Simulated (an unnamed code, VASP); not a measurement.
One calculation of AlGa3N4, two programs

File POSCAR:

```
AlGa3N4
1.0
    4.4653444470      0.0000000000      0.0000000000
    0.0000000000      4.4653444470      0.0000000000
    0.0000000000      0.0000000000      4.4653444470
Al Ga N
1 3 4
Direct
    0.0000000000      0.0000000000      0.0000000000
    0.5032524278      0.5000000000      0.0000000000
    0.4967475722      0.0000000000      0.5032524278
    0.0000000000      0.5000000000      0.4967475722
    0.7690649453      0.7279232746      0.2309350547
    0.7416371649      0.2446489449      0.7690649453
    0.2583628351      0.7827788356      0.7416371649
    0.2309350547      0.2446489449      0.2583628351
```

Contents of INCAR.step1:

```
SYSTEM = AlGa3N4
ALGO = Normal
EDIFF = 1E-4
ENCUT = 520
GGA = PE
ISMEAR = 0
LASPH = .True.
LCHARG = .False.
LREAL = .False.
LWAVE = .True.
NBANDS = 41
NELM = 60
PREC = Accurate
SIGMA = 0.05
```

INCAR.step2

```
SYSTEM = AlGa3N4
ALGO = Normal
EDIFF = 1E-6
ENCUT = 520
ISIF = 2
ISMEAR = 0
ISTART = 1
LASPH = .True.
LCHARG = .False.
LMIXTAU = .True.
LREAL = .False.
LWAVE = .False.
METAGGA = R2SCAN
NBANDS = 41
NELM = 60
PREC = Accurate
SIGMA = 0.05
```

KPOINTS

```
k-points
0
Gamma
  6 6 6
  0 0 0
```

Input for the unnamed code:

```yaml
crystal:
  lattice:
    - [4.465344447, 0.0, 0.0]
    - [0.0, 4.465344447, 0.0]
    - [0.0, 0.0, 4.465344447]
  atoms:
    - { symbol: Al, position: [0.0, 0.0, 0.0] }
    - { symbol: Ga, position: [0.5032524278, 0.5, 0.0] }
    - { symbol: Ga, position: [0.4967475722, 0.0, 0.5032524278] }
    - { symbol: Ga, position: [0.0, 0.5, 0.4967475722] }
    - { symbol: "N", position: [0.7690649453, 0.7279232746, 0.2309350547] }
    - { symbol: "N", position: [0.7416371649, 0.2446489449, 0.7690649453] }
    - { symbol: "N", position: [0.2583628351, 0.7827788356, 0.7416371649] }
    - { symbol: "N", position: [0.2309350547, 0.2446489449, 0.2583628351] }
basis:
  ecutwfc: 500
kpoints:
  mp_grid: { grid: [6, 6, 6] }
hamiltonian:
  xc: r2scan
scf:
  occupations: { method: gaussian, width: 0.05 }
output:
  forces: true
  stress: true
  eigenvalues: true
  write_density: true
  write_potential: true
  elf: true
  volumetric_format: npy
```

Change from the starting cell: mode 16 (607.5 1/cm) frozen in, largest displacement +0.150 Å.

Alike in both runs: task single point; functional r2SCAN; k mesh 6 × 6 × 6; occupations gaussian, width 0.05 eV; no spin polarisation.

```csv
,VASP,unnamed code
version,VASP 6.6.1,unnamed code
potentials or method,"VASP PAW PBE potentials, release 64 (Al, Ga_d, N)","scalar-relativistic, plane waves, PAW"
plane-wave cutoff (eV),520,500
valence electrons in the cell,62,62
```

|  | VASP | unnamed code | unnamed code less VASP |
| --- | --- | --- | --- |
| gap on the k mesh at the Fermi level (eV) | 2.73 | 2.73 | -0.001 |
| least direct gap on the mesh (eV) | 2.73 | 2.73 | -0.001 |
| pressure (GPa) | 3.2 | 2.6 | -0.64 |
| traceless stress, the component that is largest in VASP (GPa) | -1.00 | -1.01 | -0.013 |
| rms of the force components (eV/Å) | 1.232 | 1.204 | -0.0277 |

VASP's potentials were made for PBE, not for r2SCAN. Atom by atom the forces differ by 0.043 eV/Å (rms over components). With one functional, cell and mesh, what is left measures potentials, basis and numerics.

Run times:

|  | unnamed code | VASP |
| --- | --- | --- |
| wall time | 26 s | not given |
| run on | 2 threads | 1 core |
| processor | Intel Xeon Platinum 8375C (Ice Lake) | Intel Xeon 6975P-C (Granite Rapids) |
| launch command | `dft run input.yaml --threads 2 --pin off --max-ram 5120MiB --backend cpu --events-out ev --progress --plain --runs-dir out` | `mpirun -np 1 vasp_std > vasp.out` |

Each time is that of a single run on a host shared with other jobs, which can slow it. A time includes anything else that the run computed. The unnamed code was a development build. These times show the scale of the cost.
